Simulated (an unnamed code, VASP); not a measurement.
# Nb4N: VASP beside the unnamed code

File INCAR:

```
PREC = Accurate ; ENCUT = 520
EDIFF = 1E-6 ; ISMEAR = 0
SIGMA = 0.1 ; LREAL = F
LASPH = T ; NELM = 150
ALGO = Fast ; ISIF = 2
LWAVE = F ; LCHARG = F
ISPIN = 2 ; MAGMOM = 0 0 0 0 3
LORBIT = 11 ; LMAXMIX = 4
LDIPOL = T ; IDIPOL = 3
DIPOL = 0.5 0.5 0.340 ; GGA = PE
NBANDS = 40
```

KPOINTS

```
regular mesh
0
Gamma
  8 8 1
```

File POSCAR:

```
Nb4N
1.0
    3.3111160015      0.0000000000      0.0000000000
    0.0000000000      3.3111160015      0.0000000000
    0.0000000000      0.0000000000     21.7993006655
Nb N
4 1
Direct
    0.5000000000      0.5000000000      0.1834921249
    0.0000000000      0.0000000000      0.2594375887
    0.5000000000      0.5000000000      0.3336918596
    0.0000000000      0.0000000000      0.4036505941
    0.5000000000      0.5000000000      0.5187919025
```

Input for the unnamed code:

```yaml
crystal:
  lattice:
    - [3.3111160015, 0.0, 0.0]
    - [0.0, 3.3111160015, 0.0]
    - [0.0, 0.0, 21.7993006655]
  atoms:
    - { symbol: Nb, position: [0.5, 0.5, 0.1834921249] }
    - { symbol: Nb, position: [0.0, 0.0, 0.2594375887] }
    - { symbol: Nb, position: [0.5, 0.5, 0.3336918596] }
    - { symbol: Nb, position: [0.0, 0.0, 0.4036505941] }
    - { symbol: "N", position: [0.5, 0.5, 0.5187919025], spin: 3.0 }
basis:
  ecutwfc: 420
kpoints:
  mp_grid: { grid: [8, 8, 1] }
hamiltonian:
  xc: pbe
scf:
  occupations: { method: gaussian, width: 0.1 }
output:
  forces: true
  eigenvalues: true
  populations: true
magnetization:
  spin_polarized: true
efield:
  axis: 3
  dipole_correction: true
  ramp_width: 0.04
```

Alike in both runs: task single point; functional PBE; k mesh 8 × 8 × 1; occupations gaussian, width 0.1 eV; collinear spin.

```csv
,VASP,unnamed code
version,VASP 6.6.1,unnamed code
potentials or method,"VASP PAW PBE potentials, release 64 (Nb_sv, N)","scalar-relativistic, plane waves, PAW"
plane-wave cutoff (eV),520,420
valence electrons in the cell,57,57
```

|  | VASP | unnamed code | unnamed code less VASP |
| --- | --- | --- | --- |
| gap on the k mesh at the Fermi level (eV) | none | none | - |
| rms of the force components (eV/Å) | 0.521 | 0.524 | +0.0026 |
| net moment per atom (μB) | 0.35 | 0.35 | -0.003 |
| size of the moment on the site where the two differ most (μB) | 1.65 | 2.38 | +0.735 |

Site moments also hang on the region over which each program counts them. Atom by atom the forces differ by 0.009 eV/Å (rms over components). A gap of «none» marks a metal or a gap that the smearing closes. The unnamed code's warnings: stability check not made.

Run times:

|  | VASP | unnamed code |
| --- | --- | --- |
| wall time | not given | 45 s |
| run on | 1 core | 1 thread |
| processor | virtual AMD Turin | Arm Neoverse V1 |
| launch command | `mpirun -np 1 vasp_std > vasp.out` | `dft run input.yaml --threads 1 --pin off --max-ram 3072MiB --backend cpu --events-out ev --progress --plain --runs-dir out` |

Each run was timed once on a host shared with other jobs, which can slow it. A run may also have computed things that aren't shown. The unnamed code was a development build. These times show the scale of the cost.
